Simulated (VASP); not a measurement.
Runs of VASP 6.6.1 on Ba. The structure is that of space group P6/mmm (No. 191), or close to it. The cells are those of the table. This isn't the form of Ba at room conditions, which is bcc.

```csv
cell,k mesh,gap on the mesh (eV),pressure (GPa)
"a = 4.034, b = 4.034, c = 4.014 Å, angles 90.0, 90.0, 120.0°, 1 atom",12 × 12 × 10,none,0.2
"a = 4.416, b = 4.416, c = 3.656 Å, angles 90.0, 90.0, 120.0°, 1 atom",9 × 9 × 10,none,(a)
"a = 4.178, b = 4.178, c = 3.733 Å, angles 90.0, 90.0, 120.0°, 1 atom",12 × 12 × 12,none,0.2
"a = 4.178, b = 4.155, c = 3.829 Å, angles 89.8, 89.4, 119.0°, 1 atom",10 × 10 × 10,none,-0.1
```

Alike in all rows: task single point; level PBEsol; potentials or basis VASP PAW PBE potentials, release 64 (Ba_sv); no spin polarisation; cutoff (eV) 500; smearing gaussian 0.1 eV.

Q: Estimate the missing entries.

A: (a) -0.5.

Caveats: the PAW data sets were made with another functional, which shifts forces and pressure a little; spin-orbit coupling is left out, which moves the levels of the heavy elements.

A k mesh can miss the band edges, and the runs leave out spin-orbit coupling on Ba.

A gap of «none» marks levels without a gap at the run's occupations.

Cost: 4 timed runs behind this (PBEsol single point) took 25 s to 3.1 min of wall time each, on one MPI rank of Intel Xeon (Emerald Rapids) or Intel Xeon 8481C. Launch command: `mpirun -np 1 vasp_std > vasp.out`. The hosts were shared, so the times are rough.
